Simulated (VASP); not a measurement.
# CrCuTeSe (P1) in VASP: single point with PBE+U

Aim: the single point of CrCuTeSe with PBE+U.

Everything below comes from runs of VASP 6.6.1. Logs are shortened: lines on timing, memory, paths and dates and some standing lists are left out, and cuts for length are marked.

**1. The cell of the first run**

The typed cell holds 4 atoms: a = 3.815 Å, b = 4.033 Å, c = 6.965 Å, α = 74.06°, β = 108.38°, γ = 120.93°.

**2. Single point, PBE+U**

Input file INCAR:

```
SYSTEM = CrCuTeSe
  ALGO = Normal
  EDIFF = 1E-7
  ENCUT = 520
  GGA = PE
  ISIF = 2
  ISMEAR = -1
  LASPH = .True.
  LCHARG = .True.
  LDAU = .True.
  LDAUJ = 0 0 0 0
  LDAUL = -1 -1 2 2
  LDAUPRINT = 1
  LDAUTYPE = 2
  LDAUU = 0 0 3.52 6
  LELF = .True.
  LMAXMIX = 4
  LREAL = .False.
  LVHAR = .True.
  LWAVE = .False.
  NBANDS = 26
  NELM = 150
  PREC = Accurate
  SIGMA = 0.1
```

Input file KPOINTS:

```
Automatic mesh
0
Gamma
  6 5 3
  0.5 0 0
```

Input file POSCAR:

```
CrCuTeSe
1.0
    3.8134830000     -0.0937280000     -0.0681060000
   -1.9879120000      3.5089220000     -0.0247820000
   -2.0538370000      1.0811440000      6.5666300000
Te Se Cr Cu
1 1 1 1
Direct
    0.9007850000      0.9912950000      0.9982430000
    0.1466480000      0.7958470000      0.4170890000
    0.6887990000      0.2096920000      0.2141910000
    0.2283660000      0.7137790000      0.7603260000
```

Potentials or basis: VASP PAW PBE potentials, release 64 (Te, Se, Cr_pv, Cu).

The run is started by

```sh
$ cat potpaw_PBE.64/Te/POTCAR potpaw_PBE.64/Se/POTCAR potpaw_PBE.64/Cr_pv/POTCAR potpaw_PBE.64/Cu/POTCAR > POTCAR
$ mpirun -np 1 vasp_std > vasp.out
```

OUTCAR:

```text
SYSTEM = CrCuTeSe
   EDIFF = 1E-7
   ENCUT = 520
   GGA = PE
   ISIF = 2
   ISMEAR = -1
   LASPH = .True.
   LREAL = .False.
   NELM = 150
   PREC = Accurate

 ion  position               nearest neighbor table
   1  0.901  0.991  0.998-   3 2.43   4 2.44   3 2.69   4 2.78   2 2.79   3 2.90   4 3.05
   2  0.147  0.796  0.417-   4 2.26   3 2.46   3 2.58   1 2.79   3 2.82
   3  0.689  0.210  0.214-   1 2.43   2 2.46   2 2.58   1 2.69   2 2.82   1 2.90
   4  0.228  0.714  0.760-   2 2.26   1 2.44   1 2.78   1 3.05

  LATTYP: Found a triclinic cell.
 ALAT       =     3.8152425816
 B/A-ratio  =     1.0570708606
 C/A-ratio  =     1.7835219657
 COS(alpha) =     0.0070802828
 COS(beta)  =     0.2378654054
 COS(gamma) =     0.5139511227

  Lattice vectors:

 A1 = (  -3.8134830000,   0.0937280000,   0.0681060000)
 A2 = (  -1.9879120000,   3.5089220000,  -0.0247820000)
 A3 = (  -1.7596460000,  -0.9874160000,  -6.4985240000)

Analysis of symmetry for initial positions (statically):
=====================================================================
 Subroutine PRICEL returns:
 Original cell was already a primitive cell.

 Routine SETGRP: Setting up the symmetry group for a
 triclinic supercell.

 Subroutine GETGRP returns: Found  1 space group operations
 (whereof  1 operations were pure point group operations)
 out of a pool of  2 trial point group operations.

The static configuration has the point symmetry C_1 .

Analysis of symmetry for dynamics (positions and initial velocities):
=====================================================================
 Subroutine PRICEL returns:
 Original cell was already a primitive cell.

 Routine SETGRP: Setting up the symmetry group for a
 triclinic supercell.

 Subroutine GETGRP returns: Found  1 space group operations
 (whereof  1 operations were pure point group operations)
 out of a pool of  2 trial point group operations.

The dynamic configuration has the point symmetry C_1 .

 Subroutine INISYM returns: Found  1 space group operations
 (whereof  1 operations are pure point group operations),
 and found     1 'primitive' translations

----------------------------------------------------------------------------------------

                                     Primitive cell

  volume of cell :      86.3989

  direct lattice vectors                    reciprocal lattice vectors
     3.813483000 -0.093728000 -0.068106000     0.267000839  0.151677591  0.058537010
    -1.987912000  3.508922000 -0.024782000     0.006271429  0.288219481 -0.045491564
    -2.053837000  1.081144000  6.566630000     0.002792875  0.002660849  0.152720551

  length of vectors
     3.815242582  4.032981759  6.964750414     0.312605376  0.291854899  0.152769260

  position of ions in fractional coordinates (direct lattice)
     0.900785000  0.991295000  0.998243000
     0.146648000  0.795847000  0.417089000
     0.688799000  0.209692000  0.214191000
     0.228366000  0.713779000  0.760326000

  ion indices of the primitive-cell ions
   primitive index   ion index
                 1           1
                 2           2
                 3           3
                 4           4

----------------------------------------------------------------------------------------

[... 100 lines left out ...]
   AEXX    =    0.0000 exact exchange contribution
   IVDW    =     0    specifies the selected vdW correction
   LEPSILON=     F    determine dielectric tensor
   LRPA    =     F    only Hartree local field effects (RPA)
 non-spin polarized calculation
  energy-cutoff  :      520.00
  volume of cell :       86.40
 maximum number of plane-waves:      2346
   NGX = 15   NGY = 15   NGZ = 25

atom =   3  type =  3  l = 2

 onsite density matrix

spin component  1

  0.4089 -0.0125 -0.0106  0.0278  0.2957
 -0.0125  0.2172  0.0096 -0.0094  0.0147
 -0.0106  0.0096  0.7948  0.0424 -0.0034
  0.0278 -0.0094  0.0424  0.2682 -0.0198
  0.2957  0.0147 -0.0034 -0.0198  0.4277

spin component  2

  0.4089 -0.0125 -0.0106  0.0278  0.2957
 -0.0125  0.2172  0.0096 -0.0094  0.0147
 -0.0106  0.0096  0.7948  0.0424 -0.0034
  0.0278 -0.0094  0.0424  0.2682 -0.0198
  0.2957  0.0147 -0.0034 -0.0198  0.4277

 occupancies and eigenvectors

  o =  0.1121  v = -0.6950 -0.1567 -0.0178  0.2044  0.6711  0.0000  0.0000  0.0000  0.0000  0.0000      0.0000  0.0000  0.0000  0.0000  0.0000  0.0000  0.0000  0.0000  0.0000  0.0000
  o =  0.1121  v =  0.0000  0.0000  0.0000  0.0000  0.0000 -0.6950 -0.1567 -0.0178  0.2044  0.6711      0.0000  0.0000  0.0000  0.0000  0.0000  0.0000  0.0000  0.0000  0.0000  0.0000
  o =  0.2162  v = -0.0754  0.9579 -0.0364  0.2673  0.0633  0.0000  0.0000  0.0000  0.0000  0.0000      0.0000  0.0000  0.0000  0.0000  0.0000  0.0000  0.0000  0.0000  0.0000  0.0000
  o =  0.2162  v =  0.0000  0.0000  0.0000  0.0000  0.0000 -0.0754  0.9579 -0.0364  0.2673  0.0633      0.0000  0.0000  0.0000  0.0000  0.0000  0.0000  0.0000  0.0000  0.0000  0.0000
  o =  0.2760  v =  0.0000  0.0000  0.0000  0.0000  0.0000  0.1635 -0.2401 -0.0700  0.9383 -0.1743      0.0000  0.0000  0.0000  0.0000  0.0000  0.0000  0.0000  0.0000  0.0000  0.0000
  o =  0.2760  v =  0.1635 -0.2401 -0.0700  0.9383 -0.1743  0.0000  0.0000  0.0000  0.0000  0.0000      0.0000  0.0000  0.0000  0.0000  0.0000  0.0000  0.0000  0.0000  0.0000  0.0000
  o =  0.7132  v =  0.0000  0.0000  0.0000  0.0000  0.0000 -0.6917 -0.0054 -0.1076 -0.0215 -0.7138      0.0000  0.0000  0.0000  0.0000  0.0000  0.0000  0.0000  0.0000  0.0000  0.0000
  o =  0.7132  v = -0.6917 -0.0054 -0.1076 -0.0215 -0.7138  0.0000  0.0000  0.0000  0.0000  0.0000      0.0000  0.0000  0.0000  0.0000  0.0000  0.0000  0.0000  0.0000  0.0000  0.0000
  o =  0.7994  v =  0.0789 -0.0149 -0.9909 -0.0774  0.0754  0.0000  0.0000  0.0000  0.0000  0.0000      0.0000  0.0000  0.0000  0.0000  0.0000  0.0000  0.0000  0.0000  0.0000  0.0000
  o =  0.7994  v =  0.0000  0.0000  0.0000  0.0000  0.0000  0.0789 -0.0149 -0.9909 -0.0774  0.0754      0.0000  0.0000  0.0000  0.0000  0.0000  0.0000  0.0000  0.0000  0.0000  0.0000

atom =   4  type =  4  l = 2

 onsite density matrix

spin component  1

  0.9530 -0.0012  0.0025 -0.0032  0.0006
 -0.0012  0.9492 -0.0017 -0.0031 -0.0016
  0.0025 -0.0017  0.9387  0.0022 -0.0020
 -0.0032 -0.0031  0.0022  0.9498 -0.0004
  0.0006 -0.0016 -0.0020 -0.0004  0.9532

spin component  2

  0.9530 -0.0012  0.0025 -0.0032  0.0006
 -0.0012  0.9492 -0.0017 -0.0031 -0.0016
  0.0025 -0.0017  0.9387  0.0022 -0.0020
 -0.0032 -0.0031  0.0022  0.9498 -0.0004
  0.0006 -0.0016 -0.0020 -0.0004  0.9532

 occupancies and eigenvectors

  o =  0.9374  v =  0.1869 -0.0884 -0.9510  0.1906 -0.1283  0.0000  0.0000  0.0000  0.0000  0.0000      0.0000  0.0000  0.0000  0.0000  0.0000  0.0000  0.0000  0.0000  0.0000  0.0000
  o =  0.9374  v =  0.0000  0.0000  0.0000  0.0000  0.0000  0.1869 -0.0884 -0.9510  0.1906 -0.1283      0.0000  0.0000  0.0000  0.0000  0.0000  0.0000  0.0000  0.0000  0.0000  0.0000
  o =  0.9451  v = -0.3142 -0.6827 -0.1012 -0.6290 -0.1713  0.0000  0.0000  0.0000  0.0000  0.0000      0.0000  0.0000  0.0000  0.0000  0.0000  0.0000  0.0000  0.0000  0.0000  0.0000
  o =  0.9451  v =  0.0000  0.0000  0.0000  0.0000  0.0000 -0.3142 -0.6827 -0.1012 -0.6290 -0.1713      0.0000  0.0000  0.0000  0.0000  0.0000  0.0000  0.0000  0.0000  0.0000  0.0000
  o =  0.9523  v =  0.0000  0.0000  0.0000  0.0000  0.0000  0.4449 -0.5602  0.2907  0.4587 -0.4397      0.0000  0.0000  0.0000  0.0000  0.0000  0.0000  0.0000  0.0000  0.0000  0.0000
  o =  0.9523  v =  0.4449 -0.5602  0.2907  0.4587 -0.4397  0.0000  0.0000  0.0000  0.0000  0.0000      0.0000  0.0000  0.0000  0.0000  0.0000  0.0000  0.0000  0.0000  0.0000  0.0000
  o =  0.9539  v =  0.0000  0.0000  0.0000  0.0000  0.0000 -0.1079 -0.4609 -0.0210  0.3357  0.8142      0.0000  0.0000  0.0000  0.0000  0.0000  0.0000  0.0000  0.0000  0.0000  0.0000
  o =  0.9539  v = -0.1079 -0.4609 -0.0210  0.3357  0.8142  0.0000  0.0000  0.0000  0.0000  0.0000      0.0000  0.0000  0.0000  0.0000  0.0000  0.0000  0.0000  0.0000  0.0000  0.0000
  o =  0.9552  v =  0.0000  0.0000  0.0000  0.0000  0.0000  0.8104  0.0018  0.0176 -0.4949  0.3130      0.0000  0.0000  0.0000  0.0000  0.0000  0.0000  0.0000  0.0000  0.0000  0.0000
  o =  0.9552  v =  0.8104  0.0018  0.0176 -0.4949  0.3130  0.0000  0.0000  0.0000  0.0000  0.0000      0.0000  0.0000  0.0000  0.0000  0.0000  0.0000  0.0000  0.0000  0.0000  0.0000

 number of electron      34.9999999 magnetization

 Free energy of the ion-electron system (eV)
  ---------------------------------------------------
  ext. energy  EPLUGINS =         0.00000000
  ---------------------------------------------------
  free energy    TOTEN  =       -12.94352467 eV

  energy without entropy =      -12.88602482  energy(sigma->0) =      -12.91477474

 E-fermi :   5.6363     XC(G=0): -10.0043

 val. band max:        5.5701262301   @ k =  -0.0833  -0.0000   0.3333
 cond. band min:       5.6380739121   @ k =  -0.0833   0.2000   0.3333
 fundamental gap:      0.0679476820
 Fermi energy:         5.6363219162

 k-point     1 :       0.0833   -0.0000   -0.0000
  band No.  band energies     occupation
      1     -37.4083      2.00000
      2     -37.3320      2.00000
      3     -36.9227      2.00000
      4      -8.3822      2.00000
      5      -6.1981      2.00000
      6      -0.7465      2.00000
[... 685 lines left out ...]
     25      12.1434      0.00000
     26      12.8287      0.00000

 [... further k-points ...]

------------------------ aborting loop because EDIFF is reached ----------------------------------------

  FORCE on cell =-STRESS in cart. coord.  units (eV):
  Direction    XX          YY          ZZ          XY          YZ          ZX
  --------------------------------------------------------------------------------------
  -------------------------------------------------------------------------------------
  Total        2.0216238     -1.0884996      7.8869249      0.3834168      1.9834341     -0.7977559
  in kB       37.4888902    -20.1850815    146.2547396      7.1100625     36.7807017    -14.7935456
  external PRESSURE =      54.5195161 kB  Pullay stress =       0.0000000 kB

 VOLUME and BASIS-vectors are now :
 -----------------------------------------------------------------------------
  energy-cutoff  :      520.00
  volume of cell :       86.40
      direct lattice vectors                 reciprocal lattice vectors
     3.813483000 -0.093728000 -0.068106000     0.267000839  0.151677591  0.058537010
    -1.987912000  3.508922000 -0.024782000     0.006271429  0.288219481 -0.045491564
    -2.053837000  1.081144000  6.566630000     0.002792875  0.002660849  0.152720551

 POSITION                                       TOTAL-FORCE (eV/Angst)
 -----------------------------------------------------------------------------------
     -0.58571      4.47319      6.46918         1.563347     -0.436816     -2.519020
     -1.87947      3.22975      2.70916        -0.369368     -0.177147      0.874675
      1.76996      0.90280      1.35441        -0.820977      1.065512      1.420842
     -2.10965      3.30521      4.95954        -0.373002     -0.451549      0.223503
 -----------------------------------------------------------------------------------
    total drift:                               -0.000140      0.000900      0.000204

  FREE ENERGIE OF THE ION-ELECTRON SYSTEM (eV)
  ---------------------------------------------------
  free  energy   TOTEN  =       -12.9435246662 eV

  energy  without entropy=      -12.8860248164  energy(sigma->0) =      -12.91477474
```

Run time: 1.9 min. Hardware: 1 thread of Intel Xeon 6975P-C (Granite Rapids), shared host; peak memory 0.29 GiB.

What came out:

```yaml
Free_energy: -12.9435 eV
Pressure: 5.5 GPa
Largest_force: 2.997 eV/Å
Band_gap_on_the_k_mesh: zero (an odd number of electrons rules out a gap without spin polarisation)
```

Forces on the atoms (eV/Å):
```
Te   1.563 -0.437 -2.519
Se  -0.369 -0.177  0.875
Cr  -0.821  1.066  1.421
Cu  -0.373 -0.452  0.224
```

Stress tensor (GPa, compression positive):
```
 3.75  0.71 -1.48
 0.71 -2.02  3.68
-1.48  3.68 14.63
```

Eigenvalues of the final occupation matrices:
```tsv
site	spin	trace	eigenvalues
site 3 d	1	2.12	0.11 0.22 0.28 0.71 0.80
site 3 d	2	2.12	0.11 0.22 0.28 0.71 0.80
site 4 d	1	4.74	0.94 0.95 0.95 0.95 0.96
site 4 d	2	4.74	0.94 0.95 0.95 0.95 0.96
```

Caveat: the stress differs along the axes, from -2 to 15 GPa; spin-orbit coupling is left out, which moves the levels of the heavy elements; the run has no spin polarisation; U without spin polarisation on a metal has little footing; forces of over 1 eV/Å act on the atoms, so gaps and moduli don't describe the material at rest.

The gap in the log of VASP goes by the Fermi energy; the results here count the filled bands.